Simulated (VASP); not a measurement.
Li7B:

```
Li B
1.0
     0.00000    4.10085    4.10085
     4.10085    0.00000    4.10085
     4.10085    4.10085    0.00000
Li B
7 1
Cartesian
  2.9783 4.1008 4.1008
  5.2234 4.1008 4.1008
  4.1008 2.9783 4.1008
  4.1008 5.2234 4.1008
  4.1008 4.1008 2.9783
  4.1008 4.1008 5.2234
  0.0000 0.0000 0.0000
  4.1008 4.1008 4.1008
```

The cell was generated, and may not be a known phase.

```yaml
Program: VASP 6.6.1
Task: relaxation of cell and atoms
Functional: PBE
Potentials_or_basis: VASP PAW PBE potentials, release 64 (Li_sv, B_h)
Cutoff: 1230 eV
k_mesh: 4 × 4 × 4
Occupations: gaussian, width 0.1 eV
Spin: no spin polarisation
```

At the start: pressure 78.0 GPa; volume 17.24 Å³/atom.

Q: How do energy, volume and symmetry change on relaxing?

A: Over 16 steps the energy falls by 7255.8 meV/atom and the volume is 30.85 Å³/atom (+78.9 %); space group Fm-3m (No. 225, to 0.1 Å) before and after.

The path:
```tsv
step	energy change (eV)	largest force (eV/Å)	pressure (GPa)	volume (Å³)
1	0.0000	30.7227	77.96	137.93
2	-50.7554	1.6581	1.17	382.30
3	-51.1333	1.5809	0.94	372.14
4	-51.4966	1.5177	0.72	362.43
5	-57.0279	1.0597	-0.67	232.41
6	-56.8414	1.3658	6.54	181.08
7	-57.5760	0.7310	0.30	214.30
8	-57.7177	0.0164	2.45	196.81
9	-57.7517	0.3316	1.42	203.46
10	-57.7556	0.2618	1.63	201.98
11	-57.8309	0.2535	1.22	208.51
12	-57.9692	0.2459	0.22	228.95
13	-57.9417	0.2868	-1.03	273.74
14	-58.0029	0.2480	-0.39	246.94
15	-58.0355	0.1292	-0.17	246.86
16	-58.0468	0.0022	0.09	246.78
```

Final structure:
```
CELL_PARAMETERS angstrom
0.00000 4.97841 4.97841
4.97841 0.00000 4.97841
4.97841 4.97841 0.00000
ATOMIC_POSITIONS crystal
Li 0.71605 0.28395 0.28395
Li 0.28395 0.71605 0.71605
Li 0.28395 0.71605 0.28395
Li 0.71605 0.28395 0.71605
Li 0.28395 0.28395 0.71605
Li 0.71605 0.71605 0.28395
Li 0.00000 0.00000 0.00000
B 0.50000 0.50000 0.50000
```

Caveat: the volume moved by over 15 % at a fixed basis, so the end points are rough.

Timing: the PBE cell relaxation behind this (8 atoms in its input) needed 37 min of wall time on one MPI rank of AMD EPYC 7R43 (Zen 3). Launch command: `mpirun -np 1 vasp_std > vasp.out`. The host was shared with other jobs.
